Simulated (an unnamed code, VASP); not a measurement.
# KAl: VASP beside the unnamed code

```xyz
2
Lattice="4.1147 0.0000 0.0000 0.0000 4.1147 0.0000 0.0000 0.0000 4.1147" Properties=species:S:1:pos:R:3 pbc="T T T"
K     2.0574    2.0574    2.0574
Al    0.0000    0.0000    0.0000
```

Change from the starting cell: species swapped into the TmIr type (Pm-3m, No. 221).

Alike in both runs: functional PBE; k mesh 6 × 6 × 6; occupations gaussian, width 0.1 eV; no spin polarisation.

The unnamed code relaxed the structure, and its values are those at the end. VASP's run is a single point on that final structure, the one shown.

|  | VASP | unnamed code |
| --- | --- | --- |
| version | VASP 6.6.1 | unnamed code |
| potentials or method | VASP PAW PBE potentials, release 64 (K_sv, Al) | scalar-relativistic, plane waves, PAW |
| plane-wave cutoff (eV) | 520 | 420 |
| valence electrons in the cell | 12 | 12 |

VASP gave:

* gap on the k mesh at the Fermi level (eV): none
* pressure (GPa): 0.3

**Question.** What did the unnamed code give for the same quantities?

**Answer.** gap on the k mesh at the Fermi level (eV): none; pressure (GPa): 0.2.

A gap of «none» marks a metal or a gap that the smearing closes. The functional is the same, so the differences come from potentials, cutoffs and numerics.

Cost of the runs:

|  | VASP | unnamed code |
| --- | --- | --- |
| wall time | not given | 2.3 s |
| run on | 1 core | 1 thread |
| processor | Intel Xeon Platinum 8488C (Sapphire Rapids) | AMD EPYC 9R45 (Zen 5) |
| launch command | `mpirun -np 1 vasp_std > vasp.out` | `dft run input.yaml --threads 1 --pin off --max-ram 2048MiB --backend cpu --events-out ev --progress --plain --runs-dir out` |

Each time is that of a single run on a shared host, so it is rough. The unnamed code's time covers its whole relaxation, of 5 steps. The unnamed code was a development build. These times show the scale of the cost.
